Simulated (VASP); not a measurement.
# Al (P6_3/mmc) in VASP: notebook

Runs on Al. Level: PBEsol+D3(BJ). Tasks: relaxation of shape and atoms at fixed volume.

Everything below comes from runs of VASP 6.6.1. Logs are shortened: lines on timing, memory, paths and dates and some standing lists are left out, and cuts for length are marked.

**1. The cell of the first run**

Symmetry: P6_3/mmc, No. 194, hexagonal system. Conventional cell: a = 2.714 Å, b = 2.714 Å, c = 8.908 Å, α = 90.00°, β = 90.00°, γ = 120.00°. Al (site symmetry -3m) has 12 Al at 2.71 to 2.72 Å within 3.6 Å. Al (site symmetry -6m2) has 12 Al at 2.71 to 2.72 Å within 3.6 Å.

This isn't the form of Al at room conditions, which is fcc.

**2. Relaxation of shape and atoms at fixed volume, PBEsol+D3(BJ) (14.21 Å³/atom)**

INCAR reads:

```
PREC = Accurate
ENCUT = 600
EDIFF = 1E-7
ISMEAR = 0
SIGMA = 0.1
LREAL = F
LASPH = T
NELM = 80
ALGO = Fast
ISIF = 4
LWAVE = F
LCHARG = F
GGA = PS
IVDW = 12
IBRION = 2
NSW = 50
EDIFFG = -0.01
```

KPOINTS reads:

```
Automatic mesh
0
Gamma
  18 18 6
```

POSCAR reads:

```
Al
1.0
    2.7144295674      0.0000000000      0.0000000000
   -1.3572147837      2.3507649622      0.0000000000
    0.0000000000      0.0000000000      8.9083295627
Al
4
Direct
    0.0000000000      0.0000000000      0.0000000000
    0.3333333333      0.6666666667      0.2500000000
    0.0000000000      0.0000000000      0.5000000000
    0.6666666667      0.3333333333      0.7500000000
```

Potentials or basis: VASP PAW PBE potentials, release 64 (Al).

The run is started by

```console
> cat potpaw_PBE.64/Al/POTCAR > POTCAR
> mpirun -np 1 vasp_std > vasp.out
```

OUTCAR:

```text
PREC = Accurate
   ENCUT = 600
   EDIFF = 1E-7
   ISMEAR = 0
   LREAL = F
   LASPH = T
   NELM = 80
   ISIF = 4
   GGA = PS
   IVDW = 12
   IBRION = 2
   NSW = 50
   EDIFFG = -0.01
 IVDW          = 12

 ion  position               nearest neighbor table
   1  0.000  0.000  0.000-   2 2.72   4 2.72   4 2.72   2 2.72   4 2.72   2 2.72
   2  0.333  0.667  0.250-   1 2.72   3 2.72   1 2.72   3 2.72   1 2.72   3 2.72
   3  0.000  0.000  0.500-   2 2.72   4 2.72   4 2.72   2 2.72   4 2.72   2 2.72
   4  0.667  0.333  0.750-   1 2.72   3 2.72   1 2.72   3 2.72   1 2.72   3 2.72

  LATTYP: Found a hexagonal cell.
 ALAT       =     2.7144295674
 C/A-ratio  =     3.2818422219

  Lattice vectors:

 A1 = (   2.7144295674,   0.0000000000,   0.0000000000)
 A2 = (  -1.3572147837,   2.3507649622,   0.0000000000)
 A3 = (   0.0000000000,   0.0000000000,   8.9083295627)

Analysis of symmetry for initial positions (statically):
=====================================================================
 Subroutine PRICEL returns:
 Original cell was already a primitive cell.

 Routine SETGRP: Setting up the symmetry group for a
 hexagonal supercell.

 Subroutine GETGRP returns: Found 24 space group operations
 (whereof 12 operations were pure point group operations)
 out of a pool of 24 trial point group operations.

The static configuration has the point symmetry D_3d.
 The point group associated with its full space group is D_6h.

Analysis of symmetry for dynamics (positions and initial velocities):
=====================================================================
 Subroutine PRICEL returns:
 Original cell was already a primitive cell.

 Routine SETGRP: Setting up the symmetry group for a
 hexagonal supercell.

 Subroutine GETGRP returns: Found 24 space group operations
 (whereof 12 operations were pure point group operations)
 out of a pool of 24 trial point group operations.

The dynamic configuration has the point symmetry D_3d.
 The point group associated with its full space group is D_6h.

 Subroutine INISYM returns: Found 24 space group operations
 (whereof 12 operations are pure point group operations),
 and found     1 'primitive' translations

----------------------------------------------------------------------------------------

                                     Primitive cell

  volume of cell :      56.8439

  direct lattice vectors                    reciprocal lattice vectors
     2.714429567  0.000000000  0.000000000     0.368401528  0.212696721  0.000000000
    -1.357214784  2.350764962  0.000000000     0.000000000  0.425393443  0.000000000
     0.000000000  0.000000000  8.908329563     0.000000000  0.000000000  0.112254491

  length of vectors
     2.714429567  2.714429567  8.908329563     0.425393443  0.425393443  0.112254491

  position of ions in fractional coordinates (direct lattice)
     0.000000000  0.000000000  0.000000000
     0.333333333  0.666666667  0.250000000
     0.000000000  0.000000000  0.500000000
     0.666666667  0.333333333  0.750000000

  ion indices of the primitive-cell ions
   primitive index   ion index
                 1           1
                 2           2
                 3           3
                 4           4

----------------------------------------------------------------------------------------

 KPOINTS: Automatic mesh

Automatic generation of k-mesh.
 Grid dimensions read from file:
 generate k-points for:   18   18    6

 Generating k-lattice:

  Cartesian coordinates                     Fractional coordinates (reciprocal lattice)
     0.020466752  0.011816485  0.000000000     0.055555556 -0.000000000  0.000000000
     0.000000000  0.023632969  0.000000000     0.000000000  0.055555556  0.000000000
     0.000000000  0.000000000  0.018709082     0.000000000  0.000000000  0.166666667

  Length of vectors
     0.023632969  0.023632969  0.018709082

  Shift w.r.t. Gamma in fractional coordinates (k-lattice)
     0.000000000  0.000000000  0.000000000

 Subroutine IBZKPT returns following result:
 ===========================================

 Found    148 irreducible k-points:

 Following reciprocal coordinates:
            Coordinates               Weight
  0.000000  0.000000  0.000000      1.000000
  0.055556  0.000000  0.000000      6.000000
  0.111111  0.000000  0.000000      6.000000
  0.166667  0.000000  0.000000      6.000000
  0.222222  0.000000  0.000000      6.000000
  0.277778  0.000000  0.000000      6.000000
[... 16 lines left out ...]
  0.333333  0.111111  0.000000     12.000000
  0.388889  0.111111  0.000000     12.000000
 [... further k-points ...]
   k-points           NKPTS =    148   k-points in BZ     NKDIM =    148   number of bands    NBANDS=     10
   number of dos      NEDOS =    301   number of ions     NIONS =      4
   total plane-waves  NPLWV =  41472
   dimension x,y,z NGX =    24 NGY =   24 NGZ =   72
   dimension x,y,z NGXF=    48 NGYF=   48 NGZF=  144
   ions per type =               4
   NGX,Y,Z   is equivalent  to a cutoff of  14.70, 14.70, 13.44 a.u.
   NGXF,Y,Z  is equivalent  to a cutoff of  29.40, 29.40, 26.87 a.u.
 SYSTEM =  unknown system
   PREC   = accura    normal or accurate (medium, high low for compatibility)
   ISTART =      0    job   : 0-new  1-cont  2-samecut
   ICHARG =      2    charge: 1-file 2-atom 10-const
   ISPIN  =      1    spin polarized calculation?
   LNONCOLLINEAR =      F non collinear calculations
   LSORBIT =      F    spin-orbit coupling
   LASPH  =      T    aspherical Exc in radial PAW
   ENCUT  =  600.0 eV  44.10 Ry    6.64 a.u.   5.42  5.42 17.79*2*pi/ulx,y,z
   NELM   =     80;   NELMIN=  2; NELMDL= -5     # of ELM steps
   EDIFF  = 0.1E-06   stopping-criterion for ELM
   LREAL  =      F    real-space projection
   EDIFFG = -.1E-01   stopping-criterion for IOM
   NSW    =     50    number of steps for IOM
   IBRION =      2    ionic relax: 0-MD 1-quasi-New 2-CG
   NFREE  =      1    steps in history (QN), initial steepest desc. (CG)
   ISIF   =      4    stress and relaxation
   ISYM   =      2    0-nonsym 1-usesym 2-fastsym
   POTIM  = 0.5000    time-step for ionic-motion
   TEBEG  =    0.0;   TEEND  =   0.0 temperature during run
   PSTRESS=    0.0 pullay stress
   NELECT =      12.0000    total number of electrons
   NUPDOWN=      -1.0000    fix difference up-down
   EMIN   =  10.00;   EMAX   =-10.00  energy-range for DOS
   EFERMI =   0.00;   METHOD = LEGACY
   ISMEAR =     0;   SIGMA  =   0.10  broadening in eV -4-tet -1-fermi 0-gaus
   EFERMI_NEDOS =   21; number of points for ismear=-14 and -15
   IALGO  =     68    algorithm
   IMIX   =      4    mixing-type and parameters
     AMIX     =   0.40;   BMIX     =  1.00
     AMIX_MAG =   1.60;   BMIX_MAG =  1.00
  volume/ion in A,a.u.               =      14.21        95.90
  Fermi-wavevector in a.u.,A,eV,Ry     =   0.974781  1.842070 12.928239  0.950199
  Thomas-Fermi vector in A             =   2.105269
   LORBIT       =      0    0 simple, 1 ext, 2 COOP (PROOUT), +10 PAW based schemes
   GGA     = PS    functional components
   LHFCALC =     F    Hartree Fock is set to
   AEXX    =    0.0000 exact exchange contribution
   IVDW    =    12    specifies the selected vdW correction
   LEPSILON=     F    determine dielectric tensor
   LRPA    =     F    only Hartree local field effects (RPA)
 conjugate gradient relaxation of ions
 non-spin polarized calculation
 RMM-DIIS sequential band-by-band and
 Gauss-broadening in eV      SIGMA  =   0.10
  energy-cutoff  :      600.00
  volume of cell :       56.84
 maximum number of plane-waves:      1944
 NGX is ok and might be reduce to    24

 number of electron      12.0000000 magnetization

 Free energy of the ion-electron system (eV)
  ---------------------------------------------------
  ext. energy  EPLUGINS =         0.00000000
  ---------------------------------------------------
  free energy    TOTEN  =       -15.98976172 eV

  energy without entropy =      -15.98221757  energy(sigma->0) =      -15.98598965

 E-fermi :   9.5699     XC(G=0): -10.8149

 val. band max:        9.5501882819   @ k =   0.2222   0.1667   0.3333
 cond. band min:       9.6025487472   @ k =   0.3889   0.1111   0.5000
 fundamental gap:      0.0523604653
 Fermi energy:         9.5698834574

 k-point     1 :       0.0000    0.0000    0.0000
  band No.  band energies     occupation
      1      -2.6071      2.00000
      2      -0.7615      2.00000
      3      -0.7545      2.00000
      4       4.3633      2.00000
      5       4.9391      2.00000
      6      13.2355      0.00000
      7      13.2489      0.00000
      8      21.4821      0.00000
      9      21.4929      0.00000
     10      21.5064      0.00000

 k-point     2 :       0.0556    0.0000    0.0000
  band No.  band energies     occupation
      1      -2.5246      2.00000
      2      -0.6802      2.00000
      3      -0.6733      2.00000
      4       4.4388      2.00000
      5       5.0185      2.00000
      6      13.2977      0.00000
      7      13.3143      0.00000
      8      19.6490      0.00000
      9      20.3582      0.00000
     10      21.0184      0.00000

 k-point     3 :       0.1111    0.0000    0.0000
  band No.  band energies     occupation
      1      -2.2773      2.00000
      2      -0.4367      2.00000
      3      -0.4298      2.00000
      4       4.6653      2.00000
      5       5.2555      2.00000
      6      13.4709      0.00000
      7      13.5041      0.00000
      8      17.4382      0.00000
      9      18.8337      0.00000
     10      18.9482      0.00000
[... 248 lines left out ...]
 k-point    23 :       0.3333    0.1111    0.0000
  band No.  band energies     occupation
      1       1.6097      2.00000
      2       3.3835      2.00000
      3       3.3856      2.00000
      4       7.0475      2.00000
      5       8.2173      2.00000
      6       8.7009      2.00000
      7       9.1210      2.00000
      8       9.6400      0.32126
      9      12.6393      0.00000
     10      13.7316      0.00000

 k-point    24 :       0.3889    0.1111    0.0000
  band No.  band energies     occupation
      1       2.7961      2.00000
      2       4.5188      2.00000
      3       4.5275      2.00000
      4       5.5854      2.00000
      5       7.4159      2.00000
      6       7.4277      2.00000
      7       9.4826      1.78276
      8      10.2424      0.00000
      9      12.0645      0.00000
     10      12.2039      0.00000

 [... further k-points ...]

------------------------ aborting loop because EDIFF is reached ----------------------------------------

 Edisp (eV)   -1.47768

 E8    (eV) :    -0.9951

  FORCE on cell =-STRESS in cart. coord.  units (eV):
  Direction    XX          YY          ZZ          XY          YZ          ZX
  --------------------------------------------------------------------------------------
  -------------------------------------------------------------------------------------
  Total       3.71148     3.71148     3.72044     0.00000     0.00000     0.00000
  in kB     104.61014   104.61014   104.86258     0.00000     0.00000     0.00000
  external pressure =      104.69 kB  Pullay stress =        0.00 kB

 VOLUME and BASIS-vectors are now :
 -----------------------------------------------------------------------------
  energy-cutoff  :      600.00
  volume of cell :       56.84
      direct lattice vectors                 reciprocal lattice vectors
     2.714429567  0.000000000  0.000000000     0.368401528  0.212696721  0.000000000
    -1.357214784  2.350764962  0.000000000     0.000000000  0.425393443  0.000000000
     0.000000000  0.000000000  8.908329563     0.000000000  0.000000000  0.112254491

 POSITION                                       TOTAL-FORCE (eV/Angst)
 -----------------------------------------------------------------------------------
      0.00000      0.00000      0.00000        -0.000000      0.000000      0.000000
     -0.00000      1.56718      2.22708         0.000000      0.000000     -0.000000
      0.00000      0.00000      4.45416        -0.000000      0.000000      0.000000
      1.35721      0.78359      6.68125         0.000000     -0.000000     -0.000000
 -----------------------------------------------------------------------------------
    total drift:                                0.000000     -0.000000      0.000000

  FREE ENERGIE OF THE ION-ELECTRON SYSTEM (eV)
  ---------------------------------------------------
  free  energy   TOTEN  =       -17.4674409229 eV

  energy  without entropy=      -17.4598967674  energy(sigma->0) =      -17.46366885

 reached required accuracy - stopping structural energy minimisation
```

Run time: 34 s. Hardware: 1 thread of Intel Xeon 6975P-C (Granite Rapids), shared host; peak memory 0.25 GiB.

Results:

```
Free energy                : -17.4674 eV
Pressure after relaxing    : 10.5 GPa
Band gap on the k mesh     : zero (bands 6 and 7 overlap by 5.77 eV)
Dispersion energy per atom : -0.369 eV
```

Final structure:
```xyz
4
Lattice="2.7144 0.0000 0.0000 -1.3572 2.3508 0.0000 0.0000 0.0000 8.9083" Properties=species:S:1:pos:R:3 pbc="T T T"
Al    0.0000    0.0000    0.0000
Al    0.0000    1.5672    2.2271
Al    0.0000    0.0000    4.4542
Al    1.3572    0.7836    6.6812
```

Levels at points of the mesh, in eV from the Fermi level:
```tsv
k point	band 2	band 3	band 4	band 5	band 6	band 7	band 8	band 9	band 10
(0.00, 0.00, 0.00)	-10.33	-10.32	-5.21	-4.63	3.67	3.68	11.91	11.92	11.94
(0.50, 0.00, 0.00)	-5.68	-4.32	-4.31	-3.45	-3.44	0.79	1.15	1.61	1.95
(0.00, 0.00, 0.50)	-11.71	-8.06	-8.06	-0.98	-0.98	8.91	8.91	12.16	12.20
(0.50, 0.00, 0.50)	-5.33	-5.18	-5.18	-1.99	-1.99	-1.27	-1.27	4.89	4.94
```

Caveat: the PAW data sets were made with another functional, which shifts forces and pressure a little.

[end of part 1 of 2]

The gap in the log of VASP goes by the Fermi energy; the results here count the filled bands.